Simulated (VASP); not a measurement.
# SiC (P6_3mc) in VASP: single point with PBE

Aim: the single point of SiC with PBE.

All numbers are computed with VASP 6.6.1; they aren't measurements. Logs are shortened: lines on timing, memory, paths and dates and some standing lists are left out, and cuts for length are marked.

### Step 1. The cell of the first run

The structure is hexagonal, space group P6_3mc (No. 186). Conventional cell: a = 3.080 Å, b = 3.080 Å, c = 5.050 Å, α = 90.00°, β = 90.00°, γ = 120.00°. Within 2.5 Å of Si (site symmetry 3m) lie 4 C at 1.88 to 1.90 Å. C (site symmetry 3m) has 4 Si at 1.88 to 1.90 Å within 2.5 Å.

### Step 2. Single point, PBE

Contents of INCAR:

```
SYSTEM = SiC
ALGO = Normal
EDIFF = 1E-6
ENCUT = 600
GGA = PE
GGA_COMPAT = .False.
ISIF = 2
ISMEAR = 0
LASPH = .True.
LCHARG = .False.
LREAL = .False.
LWAVE = .False.
NBANDS = 16
NELM = 120
PREC = Accurate
SIGMA = 0.02
```

Contents of KPOINTS:

```
k-points
0
Gamma
  12 12 6
  0 0 0
```

Contents of POSCAR:

```
SiC
1.0
    3.0800000000      0.0000000000      0.0000000000
   -1.5400000000      2.6673582000      0.0000000000
    0.0000000000      0.0000000000      5.0500000000
Si C
2 2
Direct
    0.3333333000      0.6666667000      0.0000000000
    0.6666667000      0.3333333000      0.5000000000
    0.3333333000      0.6666667000      0.3770000000
    0.6666667000      0.3333333000      0.8770000000
```

Potentials or basis: VASP PAW PBE potentials, release 64 (Si, C).

Run with:

```sh
cat potpaw_PBE.64/Si/POTCAR potpaw_PBE.64/C/POTCAR > POTCAR
mpirun -np 1 vasp_std > vasp.out
```

OUTCAR:

```text
SYSTEM = SiC
   EDIFF = 1E-6
   ENCUT = 600
   GGA = PE
   ISIF = 2
   ISMEAR = 0
   LASPH = .True.
   LREAL = .False.
   NELM = 120
   PREC = Accurate

 ion  position               nearest neighbor table
   1  0.333  0.667  0.000-   4 1.88   4 1.88   4 1.88   3 1.90   2 3.09   2 3.09   2 3.09   2 3.09
                             2 3.09   2 3.09
   2  0.667  0.333  0.500-   3 1.88   3 1.88   3 1.88   4 1.90   1 3.09   1 3.09   1 3.09   1 3.09
                             1 3.09   1 3.09
   3  0.333  0.667  0.377-   2 1.88   2 1.88   2 1.88   1 1.90
   4  0.667  0.333  0.877-   1 1.88   1 1.88   1 1.88   2 1.90

  LATTYP: Found a hexagonal cell.
 ALAT       =     3.0800000000
 C/A-ratio  =     1.6396103896

  Lattice vectors:

 A1 = (   3.0800000000,   0.0000000000,   0.0000000000)
 A2 = (  -1.5400000000,   2.6673582000,   0.0000000000)
 A3 = (   0.0000000000,   0.0000000000,   5.0500000000)

Analysis of symmetry for initial positions (statically):
=====================================================================
 Subroutine PRICEL returns:
 Original cell was already a primitive cell.

 Routine SETGRP: Setting up the symmetry group for a
 hexagonal supercell.

 Subroutine GETGRP returns: Found 12 space group operations
 (whereof  6 operations were pure point group operations)
 out of a pool of 24 trial point group operations.

The static configuration has the point symmetry C_3v.
 The point group associated with its full space group is C_6v.

Analysis of symmetry for dynamics (positions and initial velocities):
=====================================================================
 Subroutine PRICEL returns:
 Original cell was already a primitive cell.

 Routine SETGRP: Setting up the symmetry group for a
 hexagonal supercell.

 Subroutine GETGRP returns: Found 12 space group operations
 (whereof  6 operations were pure point group operations)
 out of a pool of 24 trial point group operations.

The dynamic configuration has the point symmetry C_3v.
 The point group associated with its full space group is C_6v.

 Subroutine INISYM returns: Found 12 space group operations
 (whereof  6 operations are pure point group operations),
 and found     1 'primitive' translations

[... 92 lines left out ...]
   ISPIN  =      1    spin polarized calculation?
   LNONCOLLINEAR =      F non collinear calculations
   LSORBIT =      F    spin-orbit coupling
   LASPH  =      T    aspherical Exc in radial PAW
   ENCUT  =  600.0 eV  44.10 Ry    6.64 a.u.   6.15  6.15 10.09*2*pi/ulx,y,z
   NELM   =    120;   NELMIN=  2; NELMDL= -5     # of ELM steps
   EDIFF  = 0.1E-05   stopping-criterion for ELM
   LREAL  =      F    real-space projection
   EDIFFG = 0.1E-04   stopping-criterion for IOM
   NSW    =      0    number of steps for IOM
   IBRION =     -1    ionic relax: 0-MD 1-quasi-New 2-CG
   NFREE  =      0    steps in history (QN), initial steepest desc. (CG)
   ISIF   =      2    stress and relaxation
   ISYM   =      2    0-nonsym 1-usesym 2-fastsym
   POTIM  = 0.5000    time-step for ionic-motion
   TEBEG  =    0.0;   TEEND  =   0.0 temperature during run
   PSTRESS=    0.0 pullay stress
   NELECT =      16.0000    total number of electrons
   NUPDOWN=      -1.0000    fix difference up-down
   EMIN   =  10.00;   EMAX   =-10.00  energy-range for DOS
   EFERMI =   0.00;   METHOD = LEGACY
   ISMEAR =     0;   SIGMA  =   0.02  broadening in eV -4-tet -1-fermi 0-gaus
   EFERMI_NEDOS =   21; number of points for ismear=-14 and -15
   IALGO  =     38    algorithm
   IMIX   =      4    mixing-type and parameters
     AMIX     =   0.40;   BMIX     =  1.00
     AMIX_MAG =   1.60;   BMIX_MAG =  1.00
  volume/ion in A,a.u.               =      10.37        69.99
  Fermi-wavevector in a.u.,A,eV,Ry     =   1.191627  2.251849 19.319933  1.419975
  Thomas-Fermi vector in A             =   2.327684
   LORBIT       =      0    0 simple, 1 ext, 2 COOP (PROOUT), +10 PAW based schemes
   GGA     = PE    functional components
   LHFCALC =     F    Hartree Fock is set to
   AEXX    =    0.0000 exact exchange contribution
   IVDW    =     0    specifies the selected vdW correction
   LEPSILON=     F    determine dielectric tensor
   LRPA    =     F    only Hartree local field effects (RPA)
 non-spin polarized calculation
 Gauss-broadening in eV      SIGMA  =   0.02
  energy-cutoff  :      600.00
  volume of cell :       41.49
 maximum number of plane-waves:      1408
 NGX is ok and might be reduce to    28

 number of electron      16.0000001 magnetization

 Free energy of the ion-electron system (eV)
  ---------------------------------------------------
  ext. energy  EPLUGINS =         0.00000000
  ---------------------------------------------------
  free energy    TOTEN  =       -30.10812096 eV

  energy without entropy =      -30.10812096  energy(sigma->0) =      -30.10812096

 E-fermi :   8.3249     XC(G=0): -11.3368

 val. band max:        8.2079529314   @ k =   0.0000   0.0000   0.0000
 cond. band min:      10.5345462047   @ k =   0.3333   0.3333   0.0000
 fundamental gap:      2.3265932732
 Fermi energy:         8.3248808413

 k-point     1 :       0.0000    0.0000    0.0000
  band No.  band energies     occupation
      1      -7.3206      2.00000
      2      -3.7661      2.00000
      3      -0.4334      2.00000
      4       6.8927      2.00000
      5       6.8927      2.00000
      6       8.1515      2.00000
[... 433 lines left out ...]
      3       0.9107      2.00000
      4       2.6036      2.00000
      5       3.4442      2.00000
      6       5.3676      2.00000
[... 8 lines left out ...]
     15      19.5048      0.00000
     16      20.2603      0.00000

 [... further k-points ...]
[... 5 lines left out ...]
  --------------------------------------------------------------------------------------
  -------------------------------------------------------------------------------------
  Total        0.6783699      0.6783699      0.6282347      0.0000000      0.0000000      0.0000000
  in kB       26.1971306     26.1971297     24.2610211      0.0000000      0.0000000      0.0000000
  external PRESSURE =      25.5517605 kB  Pullay stress =       0.0000000 kB

 VOLUME and BASIS-vectors are now :
 -----------------------------------------------------------------------------
  energy-cutoff  :      600.00
  volume of cell :       41.49
      direct lattice vectors                 reciprocal lattice vectors
     3.080000000  0.000000000  0.000000000     0.324675325  0.187451389  0.000000000
    -1.540000000  2.667358200  0.000000000     0.000000000  0.374902778  0.000000000
     0.000000000  0.000000000  5.050000000     0.000000000  0.000000000  0.198019802

 POSITION                                       TOTAL-FORCE (eV/Angst)
 -----------------------------------------------------------------------------------
     -0.00000      1.77824      0.00000         0.000000     -0.000000      0.097113
      1.54000      0.88912      2.52500        -0.000000      0.000000      0.097113
     -0.00000      1.77824      1.90385         0.000000     -0.000000     -0.097113
      1.54000      0.88912      4.42885        -0.000000      0.000000     -0.097113
 -----------------------------------------------------------------------------------
    total drift:                               -0.000043      0.000025     -0.000191

  FREE ENERGIE OF THE ION-ELECTRON SYSTEM (eV)
  ---------------------------------------------------
  free  energy   TOTEN  =       -30.1081209602 eV

  energy  without entropy=      -30.1081209602  energy(sigma->0) =      -30.10812096
```

OSZICAR:

```text
N       E                     dE             d eps       ncg     rms          rms(c)
DAV:   1     0.293069267128E+02    0.29307E+02   -0.76969E+03  2432   0.997E+02
DAV:   2    -0.310255696728E+02   -0.60332E+02   -0.54689E+02  3448   0.167E+02
DAV:   3    -0.337949265116E+02   -0.27694E+01   -0.27548E+01  3344   0.323E+01
DAV:   4    -0.338165874989E+02   -0.21661E-01   -0.21654E-01  2864   0.348E+00
DAV:   5    -0.338167961002E+02   -0.20860E-03   -0.20860E-03  3296   0.327E-01    0.124E+01
DAV:   6    -0.301941892065E+02    0.36226E+01   -0.65039E+00  3072   0.156E+01    0.559E+00
DAV:   7    -0.301261250341E+02    0.68064E-01   -0.11189E+00  3448   0.616E+00    0.246E+00
DAV:   8    -0.301093902393E+02    0.16735E-01   -0.47442E-02  2776   0.140E+00    0.626E-01
DAV:   9    -0.301077762221E+02    0.16140E-02   -0.76798E-03  3144   0.594E-01    0.122E-01
DAV:  10    -0.301080915938E+02   -0.31537E-03   -0.10299E-03  2920   0.186E-01    0.576E-02
DAV:  11    -0.301081192915E+02   -0.27698E-04   -0.96360E-05  2896   0.700E-02    0.136E-02
DAV:  12    -0.301081204104E+02   -0.11189E-05   -0.66340E-06  3136   0.164E-02    0.403E-03
DAV:  13    -0.301081209602E+02   -0.54981E-06   -0.47122E-07  2128   0.467E-03
   1 F= -.30108121E+02 E0= -.30108121E+02  d E =-.373380E-19
```

It took 47 s on 1 thread of Intel Xeon (Emerald Rapids), shared host; peak memory 0.2 GiB.

Results:

```yaml
Free_energy: -30.1081 eV
Pressure: 2.6 GPa
Largest_force: 0.097 eV/Å
Band_gap_on_the_k_mesh: 2.33 eV (least direct gap 3.97 eV)
```

Forces in eV/Å, atoms in the order of the input:
```
Si   0.000  0.000  0.097
Si   0.000  0.000  0.097
C    0.000  0.000 -0.097
C    0.000  0.000 -0.097
```

Stress tensor (GPa, compression positive):
```
2.62 0.00 0.00
0.00 2.62 0.00
0.00 0.00 2.43
```

A k mesh can miss the band edges.
